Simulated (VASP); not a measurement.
Write the native input for VASP 6.6.1 that does the following.

| Item | Value |
| --- | --- |
| Task | single point |
| Functional | LDA |
| Potentials or basis | VASP PAW LDA potentials, release 64 (Be, H) |
| Cutoff | 520 eV |
| k mesh | 5 × 6 × 4 |
| Occupations | gaussian, width 0.15 eV |
| Spin | no spin polarisation |
| Dipole correction | no |
| Further INCAR settings | LREAL = Auto; ALGO = Normal; EDIFF = 1e-06; NBANDS = 30 |

The structure of Be16H (a cell with a defect) lies in POSCAR:

```
Be16H
1.0
   -2.2900000000     -3.9663960000      0.0000000000
    3.4350000000     -1.9831980000      0.0000000000
    0.0000000000      0.0000000000      7.1768600000
Be H
16 1
Direct
    0.7459930351      0.5057327658      0.0003824792
    0.4951009726      0.3404932248      0.2463421329
    0.7676492733      0.5331676378      0.4938740619
    0.4861519152      0.3455070992      0.7624307845
    0.4929622897      0.0028924726      0.0000784466
    0.2439256042      0.8381419603      0.2497014014
    0.4887071784     -0.0254458695      0.4952416516
    0.2424781873      0.8357438279      0.7508905009
    0.2400722166      0.5100370818      0.0043981630
   -0.0022958813      0.3408894998      0.2501403121
    0.2361742149      0.5067560268      0.5012118113
    0.0032206918      0.3409934161      0.7543102415
   -0.0047889335      0.0080434766      0.0004259523
    0.7469423179      0.8439187505      0.2480122226
    0.0050225504      0.0137195460      0.4992077315
    0.7502848020      0.8359933615      0.7533839311
    0.6147125123      0.2630991712      0.5850554421
```

These files were run (other wordings do the same):

INCAR

```
SYSTEM = Be16H
PREC = Accurate
ENCUT = 520
EDIFF = 1E-6
ISMEAR = 0
SIGMA = 0.15
LREAL = Auto
LASPH = .TRUE.
NELM = 100
ALGO = Normal
ISIF = 2
LWAVE = .FALSE.
LCHARG = .FALSE.
GGA = CA
NBANDS = 30
```

KPOINTS

```
regular mesh
0
G
  5 6 4
  0 0 0
```

Potentials or basis: VASP PAW LDA potentials, release 64 (Be, H).

Launch:

```bash
$ cat potpaw_LDA.64/Be/POTCAR potpaw_LDA.64/H/POTCAR > POTCAR
$ mpirun -np 1 vasp_std > vasp.out
```

Results of the run:

```json
{
 "Pressure": "-4.2 GPa",
 "Largest force": "0.085 eV/Å",
 "Band gap on the k mesh": "zero (an odd number of electrons rules out a gap without spin polarisation)"
}
```

Run time: 5.6 min on 1 thread of Intel(R) Xeon(R) Platinum 8559C (Emerald Rapids) (shared host), peak memory 0.28 GiB.
